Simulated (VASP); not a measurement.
# GaP (R3m) in VASP: single point with HSE06

Aim: the single point of GaP with HSE06.

Everything below comes from runs of VASP 6.6.1. Logs are shortened: lines on timing, memory, paths and dates and some standing lists are left out, and cuts for length are marked.

### Step 1. The cell of the first run

Symmetry: R3m, No. 160, trigonal system. The conventional cell has a = 3.816 Å, b = 3.816 Å, c = 9.483 Å, α = 90.00°, β = 90.00°, γ = 120.00°. Ga (site symmetry 3m) has 4 P at 2.34 to 2.36 Å within 3.1 Å. Within 3.1 Å of P (site symmetry 3m) lie 4 Ga at 2.34 to 2.36 Å.

### Step 2. Single point, HSE06 (epitaxial 111 strain -1.0%)

POSCAR reads:

```
GaP
1.0
    0.0262915783      2.7244368729      2.7244368729
    2.7244368729      0.0262915783      2.7244368729
    2.7244368729      2.7244368729      0.0262915783
Ga P
1 1
Direct
    0.0006548888      0.0006548888      0.0006548888
    0.2493451112      0.2493451112      0.2493451112
```

INCAR.step1 reads:

```
SYSTEM = GaP
PREC = Accurate ; ENCUT = 520
EDIFF = 1E-5 ; ISMEAR = 0
SIGMA = 0.01 ; LREAL = .False.
LASPH = .True. ; NELM = 100
ALGO = Normal ; ISIF = 2
LWAVE = .True. ; LCHARG = .False.
GGA = PE ; NBANDS = 16
```

INCAR.step2 reads:

```
SYSTEM = GaP
PREC = Accurate ; ENCUT = 520
EDIFF = 1E-6 ; ISMEAR = 0
SIGMA = 0.01 ; LREAL = .False.
LASPH = .True. ; NELM = 100
ALGO = Normal ; ISIF = 2
LWAVE = .False. ; LCHARG = .False.
GGA = PE ; LHFCALC = .True.
HFSCREEN = 0.2079 ; PRECFOCK = Normal
ISTART = 1 ; NBANDS = 16
```

KPOINTS reads:

```
regular mesh
0
Gamma
  6 6 6
  0 0 0
```

Potentials or basis: VASP PAW PBE potentials, release 64 (Ga_d, P).

The run is started by

```sh
cat potpaw_PBE.64/Ga_d/POTCAR potpaw_PBE.64/P/POTCAR > POTCAR
cp INCAR.step1 INCAR
mpirun -np 1 vasp_std > vasp.out
cp INCAR.step2 INCAR
mpirun -np 1 vasp_std > vasp.out
```

OUTCAR:

```text
SYSTEM = GaP
   PREC = Accurate
   ENCUT = 520
   EDIFF = 1E-6
   ISMEAR = 0
   LREAL = .False.
   LASPH = .True.
   NELM = 100
   ISIF = 2
   GGA = PE
   LHFCALC = .True.
   HFSCREEN = 0.2079
   PRECFOCK = Normal
   ISTART = 1

 ion  position               nearest neighbor table
   1  0.001  0.001  0.001-   2 2.34   2 2.34   2 2.34   2 2.36
   2  0.249  0.249  0.249-   1 2.34   1 2.34   1 2.34   1 2.36

  LATTYP: Found a trigonal (rhomboedric) cell.
 ALAT       =     3.8530252784
 COS(alpha) =     0.5096265496

  Lattice vectors:

 A1 = (   0.0262915783,   2.7244368729,   2.7244368729)
 A2 = (   2.7244368729,   0.0262915783,   2.7244368729)
 A3 = (   2.7244368729,   2.7244368729,   0.0262915783)

Analysis of symmetry for initial positions (statically):
=====================================================================
 Subroutine PRICEL returns:
 Original cell was already a primitive cell.

 Routine SETGRP: Setting up the symmetry group for a
 trigonal (rhombohedral) supercell.

 Subroutine GETGRP returns: Found  6 space group operations
 (whereof  6 operations were pure point group operations)
 out of a pool of 12 trial point group operations.

The static configuration has the point symmetry C_3v.

Analysis of symmetry for dynamics (positions and initial velocities):
=====================================================================
 Subroutine PRICEL returns:
 Original cell was already a primitive cell.

 Routine SETGRP: Setting up the symmetry group for a
 trigonal (rhombohedral) supercell.

 Subroutine GETGRP returns: Found  6 space group operations
 (whereof  6 operations were pure point group operations)
 out of a pool of 12 trial point group operations.

The dynamic configuration has the point symmetry C_3v.

 Subroutine INISYM returns: Found  6 space group operations
 (whereof  6 operations are pure point group operations),
 and found     1 'primitive' translations

----------------------------------------------------------------------------------------

                                     Primitive cell

  volume of cell :      39.8591

  direct lattice vectors                    reciprocal lattice vectors
     0.026291578  2.724436873  2.724436873    -0.186202346  0.184422617  0.184422617
     2.724436873  0.026291578  2.724436873     0.184422617 -0.186202346  0.184422617
     2.724436873  2.724436873  0.026291578     0.184422617  0.184422617 -0.186202346

  length of vectors
     3.853025278  3.853025278  3.853025278     0.320460164  0.320460164  0.320460164

  position of ions in fractional coordinates (direct lattice)
     0.000654889  0.000654889  0.000654889
     0.249345111  0.249345111  0.249345111

  ion indices of the primitive-cell ions
   primitive index   ion index
                 1           1
                 2           2

----------------------------------------------------------------------------------------

 KPOINTS: regular mesh

Automatic generation of k-mesh.
 Grid dimensions read from file:
 generate k-points for:    6    6    6

 Generating k-lattice:

  Cartesian coordinates                     Fractional coordinates (reciprocal lattice)
    -0.031033724  0.030737103  0.030737103     0.166666667  0.000000000  0.000000000
     0.030737103 -0.031033724  0.030737103     0.000000000  0.166666667  0.000000000
     0.030737103  0.030737103 -0.031033724     0.000000000  0.000000000  0.166666667

  Length of vectors
     0.053410027  0.053410027  0.053410027

  Shift w.r.t. Gamma in fractional coordinates (k-lattice)
     0.000000000  0.000000000  0.000000000

 Subroutine IBZKPT returns following result:
 ===========================================

 Found     32 irreducible k-points:

 Following reciprocal coordinates:
            Coordinates               Weight
  0.000000  0.000000  0.000000      1.000000
  0.166667  0.000000  0.000000      6.000000
  0.333333  0.000000 -0.000000      6.000000
  0.500000 -0.000000 -0.000000      3.000000
  0.166667  0.166667 -0.000000      6.000000
  0.333333  0.166667 -0.000000     12.000000
[... 16 lines left out ...]
  0.500000  0.500000  0.166667      6.000000
 -0.333333  0.500000  0.166667     12.000000
 [... further k-points ...]
   k-points           NKPTS =     32   k-points in BZ     NKDIM =    216   number of bands    NBANDS=     16
   number of dos      NEDOS =    301   number of ions     NIONS =      2
   total plane-waves  NPLWV =  27000
   dimension x,y,z NGX =    30 NGY =   30 NGZ =   30
   dimension x,y,z NGXF=    60 NGYF=   60 NGZF=   60
   ions per type =               1   1
   NGX,Y,Z   is equivalent  to a cutoff of  12.94, 12.94, 12.94 a.u.
   NGXF,Y,Z  is equivalent  to a cutoff of  25.89, 25.89, 25.89 a.u.
 SYSTEM =  GaP
   PREC   = accura    normal or accurate (medium, high low for compatibility)
   ISTART =      1    job   : 0-new  1-cont  2-samecut
   ICHARG =      0    charge: 1-file 2-atom 10-const
   ISPIN  =      1    spin polarized calculation?
   LNONCOLLINEAR =      F non collinear calculations
   LSORBIT =      F    spin-orbit coupling
   LASPH  =      T    aspherical Exc in radial PAW
   ENCUT  =  520.0 eV  38.22 Ry    6.18 a.u.   7.16  7.16  7.16*2*pi/ulx,y,z
   NELM   =    100;   NELMIN=  2; NELMDL=  0     # of ELM steps
   EDIFF  = 0.1E-05   stopping-criterion for ELM
   LREAL  =      F    real-space projection
   EDIFFG = 0.1E-04   stopping-criterion for IOM
   NSW    =      0    number of steps for IOM
   IBRION =     -1    ionic relax: 0-MD 1-quasi-New 2-CG
   NFREE  =      0    steps in history (QN), initial steepest desc. (CG)
   ISIF   =      2    stress and relaxation
   ISYM   =      3    0-nonsym 1-usesym 2-fastsym
   POTIM  = 0.5000    time-step for ionic-motion
   TEBEG  =    0.0;   TEEND  =   0.0 temperature during run
   PSTRESS=    0.0 pullay stress
   NELECT =      18.0000    total number of electrons
   NUPDOWN=      -1.0000    fix difference up-down
   EMIN   =  10.00;   EMAX   =-10.00  energy-range for DOS
   EFERMI =   0.00;   METHOD = LEGACY
   ISMEAR =     0;   SIGMA  =   0.01  broadening in eV -4-tet -1-fermi 0-gaus
   EFERMI_NEDOS =   21; number of points for ismear=-14 and -15
   IALGO  =     38    algorithm
   IMIX   =      1    mixing-type and parameters
     AMIX     =   0.40;   BMIX     =  1.00
     AMIX_MAG =   1.60;   BMIX_MAG =  1.00
  volume/ion in A,a.u.               =      19.93       134.49
  Fermi-wavevector in a.u.,A,eV,Ry     =   1.256000  2.373496 21.463686  1.577536
  Thomas-Fermi vector in A             =   2.389729
   LORBIT       =      0    0 simple, 1 ext, 2 COOP (PROOUT), +10 PAW based schemes
   GGA     = PE    functional components
   LHFCALC =     T    Hartree Fock is set to
   PRECFOCK=normal    Normal, Fast or Accurate (Low or Medium for compatibility)
   ENCUT4O =  -1.0   cutoff for four orbital integrals eV
   NKREDX  =     1    reduce k-point grid by
   NKREDY  =     1    reduce k-point grid by
   NKREDZ  =     1    reduce k-point grid by
   AEXX    =    0.2500 exact exchange contribution
   HFSCREEN=    0.2079 screening length (either q_TF or 0.3 A-1)
   HFSCREENC=   0.2079 screening length for correlation (either q_TF or 0.3 A-1)
   ENCUTFOCK=  -1.0 apply spherical cutoff to Coloumb kernel
   IVDW    =     0    specifies the selected vdW correction
   LEPSILON=     F    determine dielectric tensor
   LRPA    =     F    only Hartree local field effects (RPA)
 non-spin polarized calculation
 Gauss-broadening in eV      SIGMA  =   0.01
  energy-cutoff  :      520.00
  volume of cell :       39.86
 maximum number of plane-waves:      1084
 NGX is ok and might be reduce to    30
  NGX = 24; NGY = 24; NGZ = 24

 number of electron      17.9999991 magnetization

 Free energy of the ion-electron system (eV)
  ---------------------------------------------------
  ext. energy  EPLUGINS =         0.00000000
  ---------------------------------------------------
  free energy    TOTEN  =       -10.77252247 eV

  energy without entropy =      -10.77252247  energy(sigma->0) =      -10.77252247

 E-fermi :   4.5385     XC(G=0):  -8.2114

 val. band max:        4.4137956106   @ k =   0.0000   0.0000   0.0000
 cond. band min:       6.6115226488   @ k =   0.5000   0.5000  -0.0000
 fundamental gap:      2.1977270383
 Fermi energy:         4.5385305133

 k-point     1 :       0.0000    0.0000    0.0000
  band No.  band energies     occupation
      1     -12.7010      2.00000
      2     -12.7010      2.00000
      3     -12.6996      2.00000
      4     -12.5949      2.00000
      5     -12.5949      2.00000
      6      -9.5316      2.00000
[... 8 lines left out ...]
     15      15.3047      0.00000
     16      15.3047      0.00000

 k-point     2 :       0.1667    0.0000    0.0000
  band No.  band energies     occupation
      1     -12.7172      2.00000
      2     -12.6932      2.00000
      3     -12.6920      2.00000
      4     -12.5952      2.00000
      5     -12.5947      2.00000
      6      -9.1395      2.00000
[... 8 lines left out ...]
     15      14.4208      0.00000
     16      15.6007      0.00000

 k-point     3 :       0.3333    0.0000   -0.0000
  band No.  band energies     occupation
      1     -12.7483      2.00000
      2     -12.6804      2.00000
      3     -12.6793      2.00000
      4     -12.5928      2.00000
      5     -12.5914      2.00000
      6      -8.0848      2.00000
[... 8 lines left out ...]
     15      15.2089      0.00000
     16      15.2744      0.00000

 k-point     4 :       0.5000   -0.0000   -0.0000
  band No.  band energies     occupation
      1     -12.7633      2.00000
      2     -12.6758      2.00000
      3     -12.6747      2.00000
      4     -12.5899      2.00000
      5     -12.5879      2.00000
      6      -7.2271      2.00000
[... 8 lines left out ...]
     15      17.2997      0.00000
     16      17.5815      0.00000
[... 324 lines left out ...]
 k-point    22 :      -0.1667    0.3333    0.1667
  band No.  band energies     occupation
      1     -12.7697      2.00000
      2     -12.6667      2.00000
      3     -12.6559      2.00000
      4     -12.6086      2.00000
      5     -12.5849      2.00000
      6      -7.2150      2.00000
[... 8 lines left out ...]
     15      17.7132      0.00000
     16      19.2840      0.00000

 k-point    23 :       0.5000    0.5000    0.1667
  band No.  band energies     occupation
      1     -12.7848      2.00000
      2     -12.6499      2.00000
      3     -12.6473      2.00000
      4     -12.6186      2.00000
      5     -12.5800      2.00000
      6      -6.6522      2.00000
[... 8 lines left out ...]
     15      17.5833      0.00000
     16      19.1275      0.00000

 k-point    24 :      -0.3333    0.5000    0.1667
  band No.  band energies     occupation
      1     -12.7843      2.00000
      2     -12.6565      2.00000
      3     -12.6408      2.00000
      4     -12.6156      2.00000
      5     -12.5828      2.00000
      6      -6.1777      2.00000
[... 8 lines left out ...]
     15      17.7353      0.00000
     16      19.5355      0.00000

 [... further k-points ...]
[... 5 lines left out ...]
  --------------------------------------------------------------------------------------
  -------------------------------------------------------------------------------------
  Total        0.4987665      0.4987665      0.4987665     -0.1807766     -0.1807766     -0.1807766
  in kB       20.0484116     20.0484116     20.0484116     -7.2664931     -7.2664931     -7.2664931
  external PRESSURE =      20.0484116 kB  Pullay stress =       0.0000000 kB

 VOLUME and BASIS-vectors are now :
 -----------------------------------------------------------------------------
  energy-cutoff  :      520.00
  volume of cell :       39.86
      direct lattice vectors                 reciprocal lattice vectors
     0.026291578  2.724436873  2.724436873    -0.186202346  0.184422617  0.184422617
     2.724436873  0.026291578  2.724436873     0.184422617 -0.186202346  0.184422617
     2.724436873  2.724436873  0.026291578     0.184422617  0.184422617 -0.186202346

 POSITION                                       TOTAL-FORCE (eV/Angst)
 -----------------------------------------------------------------------------------
      0.00359      0.00359      0.00359         0.001526      0.001526      0.001526
      1.36521      1.36521      1.36521        -0.001526     -0.001526     -0.001526
 -----------------------------------------------------------------------------------
    total drift:                               -0.000010     -0.000011      0.000016

  FREE ENERGIE OF THE ION-ELECTRON SYSTEM (eV)
  ---------------------------------------------------
  free  energy   TOTEN  =       -10.7725224742 eV

  energy  without entropy=      -10.7725224742  energy(sigma->0) =      -10.77252247
```

Run time: 2 h. Hardware: 1 thread of Oxide Virtual Turin-like, shared host; peak memory 0.27 GiB.

What came out:

| Quantity | Value |
| --- | --- |
| Free energy | -10.7725 eV |
| Pressure | 2.0 GPa |
| Band gap on the k mesh | 2.20 eV (least direct gap 2.88 eV) |

Forces on the atoms (eV/Å):
```
Ga   0.002  0.002  0.002
P   -0.002 -0.002 -0.002
```

Levels at points of the mesh, in eV from the valence-band top:
```
           k point  band 6  band 7  band 8  band 9  band 10  band 11  band 12  band 13
(0.00, 0.00, 0.00)  -13.95   -0.12    0.00    0.00     2.88     4.63     4.79     4.79
(0.50, 0.00, 0.00)  -11.64   -7.36   -1.33   -1.27     2.47     5.51     5.59     9.22
(0.50, 0.50, 0.00)  -10.67   -7.45   -3.08   -2.96     2.20     2.53    12.12    12.13
(0.50, 0.50, 0.50)  -11.74   -7.40   -1.20   -1.20     2.68     5.65     5.65     9.32
```

Caveat: the cell differs from its parent crystal (epitaxial 111 strain -1.0%); the PAW data sets were made with another functional, which shifts forces and pressure a little. A k mesh can miss the band edges.
